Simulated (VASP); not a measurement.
# ThSi3 (Pm-3m) in VASP: further runs, part 2 of 2

VASP 6.6.1. Earlier steps stand in the parts before.

## (3) Single point, PBE

Contents of INCAR:

```
SYSTEM = ThSi3
  PREC = Accurate
  ENCUT = 500
  EDIFF = 1E-6
  ISMEAR = 0
  SIGMA = 0.1
  LREAL = .FALSE.
  LASPH = .TRUE.
  NELM = 200
  ALGO = Normal
  ISIF = 2
  LWAVE = .FALSE.
  LCHARG = .FALSE.
  GGA = PE
  NBANDS = 20
  GGA_COMPAT = .FALSE.
  LMAXMIX = 6
```

Contents of KPOINTS:

```
regular mesh
0
G
  10 10 10
  0 0 0
```

Contents of POSCAR:

```
ThSi3
1.0
    4.2537004142      0.0000000000      0.0000000000
    0.0000000000      4.2537004142      0.0000000000
    0.0000000000      0.0000000000      4.2537004142
Th Si
1 3
Direct
    0.0000000000      0.0000000000      0.0000000000
    0.0000000000      0.5000000000      0.5000000000
    0.5000000000      0.5000000000      0.0000000000
    0.5000000000      0.0000000000      0.5000000000
```

Potentials or basis: VASP PAW PBE potentials, release 64 (Th, Si).

Run with:

```sh
cat potpaw_PBE.64/Th/POTCAR potpaw_PBE.64/Si/POTCAR > POTCAR
mpirun -np 1 vasp_std > vasp.out
```

OUTCAR:

```text
SYSTEM = ThSi3
   PREC = Accurate
   ENCUT = 500
   EDIFF = 1E-6
   ISMEAR = 0
   LREAL = .FALSE.
   LASPH = .TRUE.
   NELM = 200
   ISIF = 2
   GGA = PE

 ion  position               nearest neighbor table
   1  0.000  0.000  0.000-   2 3.01   3 3.01   4 3.01   2 3.01   4 3.01   2 3.01   3 3.01   2 3.01
                             3 3.01   4 3.01   4 3.01   3 3.01
   2  0.000  0.500  0.500-   1 3.01   3 3.01   4 3.01   1 3.01   3 3.01   1 3.01   4 3.01   1 3.01
                             3 3.01   4 3.01   3 3.01   4 3.01
   3  0.500  0.500  0.000-   1 3.01   2 3.01   4 3.01   2 3.01   4 3.01   1 3.01   4 3.01   4 3.01
                             1 3.01   2 3.01   2 3.01   1 3.01
   4  0.500  0.000  0.500-   1 3.01   2 3.01   3 3.01   1 3.01   3 3.01   2 3.01   3 3.01   3 3.01
                             1 3.01   2 3.01   1 3.01   2 3.01

  LATTYP: Found a simple cubic cell.
 ALAT       =     4.2537004142

  Lattice vectors:

 A1 = (   4.2537004142,   0.0000000000,   0.0000000000)
 A2 = (   0.0000000000,   4.2537004142,   0.0000000000)
 A3 = (   0.0000000000,   0.0000000000,   4.2537004142)

Analysis of symmetry for initial positions (statically):
=====================================================================
 Subroutine PRICEL returns:
 Original cell was already a primitive cell.

 Routine SETGRP: Setting up the symmetry group for a
 simple cubic supercell.

 Subroutine GETGRP returns: Found 48 space group operations
 (whereof 48 operations were pure point group operations)
 out of a pool of 48 trial point group operations.

The static configuration has the point symmetry O_h .

Analysis of symmetry for dynamics (positions and initial velocities):
=====================================================================
 Subroutine PRICEL returns:
 Original cell was already a primitive cell.

 Routine SETGRP: Setting up the symmetry group for a
 simple cubic supercell.

 Subroutine GETGRP returns: Found 48 space group operations
 (whereof 48 operations were pure point group operations)
 out of a pool of 48 trial point group operations.

The dynamic configuration has the point symmetry O_h .

 Subroutine INISYM returns: Found 48 space group operations
 (whereof 48 operations are pure point group operations),
 and found     1 'primitive' translations

----------------------------------------------------------------------------------------

                                     Primitive cell

  volume of cell :      76.9663

  direct lattice vectors                    reciprocal lattice vectors
     4.253700414  0.000000000  0.000000000     0.235089429  0.000000000  0.000000000
     0.000000000  4.253700414  0.000000000     0.000000000  0.235089429  0.000000000
     0.000000000  0.000000000  4.253700414     0.000000000  0.000000000  0.235089429

  length of vectors
     4.253700414  4.253700414  4.253700414     0.235089429  0.235089429  0.235089429

  position of ions in fractional coordinates (direct lattice)
     0.000000000  0.000000000  0.000000000
     0.000000000  0.500000000  0.500000000
     0.500000000  0.500000000  0.000000000
     0.500000000  0.000000000  0.500000000

  ion indices of the primitive-cell ions
   primitive index   ion index
                 1           1
                 2           2
                 3           3
                 4           4

----------------------------------------------------------------------------------------

 KPOINTS: regular mesh

Automatic generation of k-mesh.
 Grid dimensions read from file:
 generate k-points for:   10   10   10

 Generating k-lattice:

  Cartesian coordinates                     Fractional coordinates (reciprocal lattice)
     0.023508943  0.000000000  0.000000000     0.100000000  0.000000000  0.000000000
     0.000000000  0.023508943  0.000000000     0.000000000  0.100000000  0.000000000
     0.000000000  0.000000000  0.023508943     0.000000000  0.000000000  0.100000000

  Length of vectors
     0.023508943  0.023508943  0.023508943

  Shift w.r.t. Gamma in fractional coordinates (k-lattice)
     0.000000000  0.000000000  0.000000000

 Subroutine IBZKPT returns following result:
 ===========================================

 Found     56 irreducible k-points:

 Following reciprocal coordinates:
            Coordinates               Weight
  0.000000  0.000000  0.000000      1.000000
  0.100000  0.000000  0.000000      6.000000
  0.200000  0.000000  0.000000      6.000000
  0.300000  0.000000  0.000000      6.000000
  0.400000  0.000000  0.000000      6.000000
  0.500000  0.000000  0.000000      3.000000
[... 16 lines left out ...]
  0.200000  0.100000  0.100000     24.000000
  0.300000  0.100000  0.100000     24.000000
 [... further k-points ...]
   k-points           NKPTS =     56   k-points in BZ     NKDIM =     56   number of bands    NBANDS=     20
   number of dos      NEDOS =    301   number of ions     NIONS =      4
   total plane-waves  NPLWV =  32768
   dimension x,y,z NGX =    32 NGY =   32 NGZ =   32
   dimension x,y,z NGXF=    64 NGYF=   64 NGZF=   64
   ions per type =               1   3
   NGX,Y,Z   is equivalent  to a cutoff of  12.51, 12.51, 12.51 a.u.
   NGXF,Y,Z  is equivalent  to a cutoff of  25.01, 25.01, 25.01 a.u.
 SYSTEM =  ThSi3
   PREC   = accura    normal or accurate (medium, high low for compatibility)
   ISTART =      0    job   : 0-new  1-cont  2-samecut
   ICHARG =      2    charge: 1-file 2-atom 10-const
   ISPIN  =      1    spin polarized calculation?
   LNONCOLLINEAR =      F non collinear calculations
   LSORBIT =      F    spin-orbit coupling
   LASPH  =      T    aspherical Exc in radial PAW
   ENCUT  =  500.0 eV  36.75 Ry    6.06 a.u.   7.76  7.76  7.76*2*pi/ulx,y,z
   NELM   =    200;   NELMIN=  2; NELMDL= -5     # of ELM steps
   EDIFF  = 0.1E-05   stopping-criterion for ELM
   LREAL  =      F    real-space projection
   EDIFFG = 0.1E-04   stopping-criterion for IOM
   NSW    =      0    number of steps for IOM
   IBRION =     -1    ionic relax: 0-MD 1-quasi-New 2-CG
   NFREE  =      0    steps in history (QN), initial steepest desc. (CG)
   ISIF   =      2    stress and relaxation
   ISYM   =      2    0-nonsym 1-usesym 2-fastsym
   POTIM  = 0.5000    time-step for ionic-motion
   TEBEG  =    0.0;   TEEND  =   0.0 temperature during run
   PSTRESS=    0.0 pullay stress
   NELECT =      24.0000    total number of electrons
   NUPDOWN=      -1.0000    fix difference up-down
   EMIN   =  10.00;   EMAX   =-10.00  energy-range for DOS
   EFERMI =   0.00;   METHOD = LEGACY
   ISMEAR =     0;   SIGMA  =   0.10  broadening in eV -4-tet -1-fermi 0-gaus
   EFERMI_NEDOS =   21; number of points for ismear=-14 and -15
   IALGO  =     38    algorithm
   IMIX   =      4    mixing-type and parameters
     AMIX     =   0.40;   BMIX     =  1.00
     AMIX_MAG =   1.60;   BMIX_MAG =  1.00
  volume/ion in A,a.u.               =      19.24       129.85
  Fermi-wavevector in a.u.,A,eV,Ry     =   1.110142  2.097863 16.768013  1.232414
  Thomas-Fermi vector in A             =   2.246690
   LORBIT       =      0    0 simple, 1 ext, 2 COOP (PROOUT), +10 PAW based schemes
   GGA     = PE    functional components
   LHFCALC =     F    Hartree Fock is set to
   AEXX    =    0.0000 exact exchange contribution
   IVDW    =     0    specifies the selected vdW correction
   LEPSILON=     F    determine dielectric tensor
   LRPA    =     F    only Hartree local field effects (RPA)
 non-spin polarized calculation
 Gauss-broadening in eV      SIGMA  =   0.10
  energy-cutoff  :      500.00
  volume of cell :       76.97
 maximum number of plane-waves:      1988
 NGX is ok and might be reduce to    32
   NGX = 15   NGY = 15   NGZ = 15

 number of electron      24.0000000 magnetization

 Free energy of the ion-electron system (eV)
  ---------------------------------------------------
  ext. energy  EPLUGINS =         0.00000000
  ---------------------------------------------------
  free energy    TOTEN  =       -24.79469672 eV

  energy without entropy =      -24.78335423  energy(sigma->0) =      -24.78902548

 E-fermi :   8.5060     XC(G=0): -10.9817

 val. band max:        8.4788551730   @ k =   0.3000   0.2000   0.2000
 cond. band min:       8.5267380324   @ k =   0.4000   0.3000   0.2000
 fundamental gap:      0.0478828594
 Fermi energy:         8.5060365059

 k-point     1 :       0.0000    0.0000    0.0000
  band No.  band energies     occupation
      1     -30.2207      2.00000
      2      -8.4010      2.00000
      3      -8.4010      2.00000
      4      -8.4010      2.00000
      5      -2.7182      2.00000
      6       2.8238      2.00000
[... 541 lines left out ...]
     19      11.7184      0.00000
     20      12.2290      0.00000

 [... further k-points ...]
[... 5 lines left out ...]
  --------------------------------------------------------------------------------------
  -------------------------------------------------------------------------------------
  Total        0.1020872      0.1020872      0.1020872     -0.0000000      0.0000000      0.0000000
  in kB        2.1251095      2.1251095      2.1251095     -0.0000000      0.0000000      0.0000000
  external PRESSURE =       2.1251095 kB  Pullay stress =       0.0000000 kB

 VOLUME and BASIS-vectors are now :
 -----------------------------------------------------------------------------
  energy-cutoff  :      500.00
  volume of cell :       76.97
      direct lattice vectors                 reciprocal lattice vectors
     4.253700414  0.000000000  0.000000000     0.235089429  0.000000000  0.000000000
     0.000000000  4.253700414  0.000000000     0.000000000  0.235089429  0.000000000
     0.000000000  0.000000000  4.253700414     0.000000000  0.000000000  0.235089429

 POSITION                                       TOTAL-FORCE (eV/Angst)
 -----------------------------------------------------------------------------------
      0.00000      0.00000      0.00000         0.000000      0.000000      0.000000
      0.00000      2.12685      2.12685         0.000000      0.000000      0.000000
      2.12685      2.12685      0.00000         0.000000      0.000000      0.000000
      2.12685      0.00000      2.12685         0.000000      0.000000      0.000000
 -----------------------------------------------------------------------------------
    total drift:                               -0.000000      0.000000     -0.000000

  FREE ENERGIE OF THE ION-ELECTRON SYSTEM (eV)
  ---------------------------------------------------
  free  energy   TOTEN  =       -24.7946967181 eV

  energy  without entropy=      -24.7833542336  energy(sigma->0) =      -24.78902548
```

OSZICAR:

```text
N       E                     dE             d eps       ncg     rms          rms(c)
DAV:   1     0.143345115549E+03    0.14335E+03   -0.98019E+03  2240   0.106E+03
DAV:   2    -0.696899294975E+01   -0.15031E+03   -0.14545E+03  2640   0.219E+02
DAV:   3    -0.250010338606E+02   -0.18032E+02   -0.17412E+02  3332   0.678E+01
DAV:   4    -0.256634002129E+02   -0.66237E+00   -0.65940E+00  3988   0.143E+01
DAV:   5    -0.256685108113E+02   -0.51106E-02   -0.51076E-02  3148   0.115E+00    0.364E+01
DAV:   6    -0.249317889639E+02    0.73672E+00   -0.15949E+00  3108   0.690E+00    0.235E+01
DAV:   7    -0.248301522073E+02    0.10164E+00   -0.15158E+00  3808   0.640E+00    0.473E+00
DAV:   8    -0.248037285037E+02    0.26424E-01   -0.35090E-01  3156   0.337E+00    0.797E-01
DAV:   9    -0.247967092740E+02    0.70192E-02   -0.89797E-02  3068   0.147E+00    0.578E-01
DAV:  10    -0.247947777495E+02    0.19315E-02   -0.90566E-03  3556   0.627E-01    0.477E-01
DAV:  11    -0.247947041624E+02    0.73587E-04   -0.10112E-03  3684   0.158E-01    0.772E-02
DAV:  12    -0.247946955278E+02    0.86346E-05   -0.77554E-05  3452   0.407E-02    0.109E-01
DAV:  13    -0.247946969842E+02   -0.14564E-05   -0.33545E-06  2940   0.120E-02    0.503E-03
DAV:  14    -0.247946967181E+02    0.26612E-06   -0.54826E-07  2224   0.454E-03
   1 F= -.24794697E+02 E0= -.24789025E+02  d E =-.113425E-01
```

Run time: 64 s. Hardware: 1 thread of Intel Xeon 8259CL, shared host; peak memory 0.24 GiB.

What came out:

* Free energy: -24.7947 eV
* Pressure: 0.2 GPa
* Band gap on the k mesh: zero (bands 12 and 13 overlap by 2.91 eV)

Caveat: spin-orbit coupling is left out, which moves the levels of the heavy elements.

## (4) Single point, PBE

This run uses another cell than the first one, of 19.32 Å³/atom.

Contents of INCAR:

```
PREC = Accurate ; ENCUT = 500
EDIFF = 1E-6 ; ISMEAR = 0
SIGMA = 0.1 ; LREAL = False
LASPH = True ; NELM = 200
ALGO = Normal ; ISIF = 2
LWAVE = False ; LCHARG = False
GGA = PE ; NBANDS = 20
GGA_COMPAT = False ; LMAXMIX = 6
```

Contents of KPOINTS:

```
Automatic mesh
0
Gamma
  10 10 10
```

Contents of POSCAR:

```
ThSi3
1.0
    4.2593644694      0.0000000000      0.0000000000
    0.0000000000      4.2593644694      0.0000000000
    0.0000000000      0.0000000000      4.2593644694
Th Si
1 3
Direct
    0.0000000000      0.0000000000      0.0000000000
    0.0000000000      0.5000000000      0.5000000000
    0.5000000000      0.5000000000      0.0000000000
    0.5000000000      0.0000000000      0.5000000000
```

Run with:

```sh
cat potpaw_PBE.64/Th/POTCAR potpaw_PBE.64/Si/POTCAR > POTCAR
mpirun -np 1 vasp_std > vasp.out
```

Wall time 69 s (1 thread of Intel Xeon 8259CL, shared host); peak memory 0.24 GiB.

Results (log left out):

```yaml
Free_energy: -24.7948 eV
Pressure: -0.2 GPa
Band_gap_on_the_k_mesh: zero (bands 12 and 13 overlap by 2.90 eV)
```

Levels at points of the mesh, in eV from the Fermi level:
| k point | band 8 | band 9 | band 10 | band 11 | band 12 | band 13 | band 14 | band 15 | band 16 | band 17 |
| --- | --- | --- | --- | --- | --- | --- | --- | --- | --- | --- |
| (0.00, 0.00, 0.00) | -2.66 | -2.66 | -2.66 | 0.18 | 0.18 | 0.18 | 1.31 | 1.31 | 1.31 | 1.92 |
| (0.50, 0.00, 0.00) | -3.48 | -3.48 | -3.11 | -0.49 | -0.49 | 0.35 | 0.93 | 2.01 | 2.49 | 3.14 |
| (0.50, 0.50, 0.00) | -5.13 | -2.30 | -2.30 | -0.94 | -0.69 | 0.24 | 0.24 | 2.70 | 2.70 | 2.92 |
| (0.50, 0.50, 0.50) | -5.47 | -2.15 | -2.15 | -2.15 | 2.31 | 2.31 | 2.31 | 2.42 | 3.02 | 3.02 |

Caveat: spin-orbit coupling is left out, which moves the levels of the heavy elements.

## (5) Single point, PBE

INCAR is that of step 4.

KPOINTS is that of step 4.

Contents of POSCAR:

```
ThSi3
1.0
    4.2559091416      0.0000000000      0.0000000000
    0.0000000000      4.2559091416      0.0000000000
    0.0000000000      0.0000000000      4.2559091416
Th Si
1 3
Direct
    0.0000000000      0.0000000000      0.0000000000
    0.0000000000      0.5000000000      0.5000000000
    0.5000000000      0.5000000000      0.0000000000
    0.5000000000      0.0000000000      0.5000000000
```

Run with:

```sh
cat potpaw_PBE.64/Th/POTCAR potpaw_PBE.64/Si/POTCAR > POTCAR
mpirun -np 1 vasp_std > vasp.out
```

Run time: 68 s. Hardware: 1 thread of Intel Xeon 8259CL, shared host; peak memory 0.24 GiB.

Results (log left out):

```yaml
Free_energy: -24.7948 eV
Pressure: 0.1 GPa
Band_gap_on_the_k_mesh: zero (bands 12 and 13 overlap by 2.91 eV)
```

Levels at points of the mesh, in eV from the Fermi level:
```tsv
k point	band 10	band 11	band 12	band 13	band 14	band 15
(0.00, 0.00, 0.00)	-2.66	0.18	0.18	0.18	1.31	1.31
(0.50, 0.00, 0.00)	-3.12	-0.49	-0.49	0.35	0.94	2.01
(0.50, 0.50, 0.00)	-2.31	-0.94	-0.69	0.25	0.25	2.71
(0.50, 0.50, 0.50)	-2.15	-2.15	2.32	2.32	2.32	2.43
```

Caveat: spin-orbit coupling is left out, which moves the levels of the heavy elements.

## (6) Summary

| cell | k mesh | gap on the mesh (eV) | pressure (GPa) |
| --- | --- | --- | --- |
| a = 4.256 Å, 4 atoms | 8 × 8 × 8 | none | -0.2 |
| a = 4.254 Å, 4 atoms | 10 × 10 × 10 | none | 0.2 |
| a = 4.259 Å, 4 atoms | 10 × 10 × 10 | none | -0.2 |
| a = 4.256 Å, 4 atoms | 10 × 10 × 10 | none | 0.1 |

Alike in all rows: task single point; level PBE; potentials or basis VASP PAW PBE potentials, release 64 (Th, Si); no spin polarisation; cutoff (eV) 500; smearing gaussian 0.1 eV.

Caveats: spin-orbit coupling is left out, which moves the levels of the heavy elements.

Absolute energies hang on the potentials; compare differences alone.

The gap in the log of VASP goes by the Fermi energy; the results here count the filled bands.